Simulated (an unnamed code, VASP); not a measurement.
## ScAl4As: VASP beside the unnamed code

```xyz
6
Lattice="0.0000 3.7925 3.7925 3.7925 0.0000 3.7925 3.7925 3.7925 0.0000" Properties=species:S:1:pos:R:3 pbc="T T T"
Sc    3.7925    3.7925    3.7925
Al    0.7373    0.7373    0.7373
Al    3.0552    3.0552    0.7373
Al    3.0552    0.7373    3.0552
Al    0.7373    3.0552    3.0552
As    1.8963    1.8963    1.8963
```

Alike in both runs: task relaxation of cell and atoms; functional PBE; k mesh 4 × 4 × 4; occupations gaussian, width 0.1 eV; no spin polarisation.

|  | VASP | unnamed code |
| --- | --- | --- |
| version | VASP 6.6.1 | unnamed code |
| potentials or method | VASP PAW PBE potentials, release 64 (Sc_sv, Al, As), cutoff 600 eV | scalar-relativistic, plane waves, PAW |
| valence electrons in the cell | 28 | 38 |

```csv
,VASP,unnamed code,unnamed code less VASP
"gap on the k mesh at the Fermi level, each at its own relaxed structure (eV)",none,none,-
relaxed volume (Å³/atom),31.08,30.80,-0.278
relaxed cell length with the largest relative difference (Å),6.413,6.393,-0.0192
```

A gap of «none» marks a metal or a gap that the smearing closes. VASP's potentials hold 28 valence electrons a cell and the unnamed code's 38, so a difference there can come from the potentials and not from the codes.

Noted on VASP's run: the volume moved by over 15 %.

Cost of the runs:

|  | VASP | unnamed code |
| --- | --- | --- |
| wall time | not given | 50 s |
| run on | 1 core | 1 thread |
| processor | Intel Xeon 6975P-C (Granite Rapids) | Intel Xeon at 2.5 GHz (Skylake/Cascade Lake) |
| launch command | `mpirun -np 1 vasp_std > vasp.out` | `dft run input.yaml --threads 1 --pin off --max-ram 2560MiB --backend cpu --events-out ev --progress --plain --runs-dir out` |

Each run was timed once on a host shared with other jobs, which can slow it. The unnamed code's time covers its whole relaxation, of 9 steps. The unnamed code was a development build. These times show the scale of the cost.
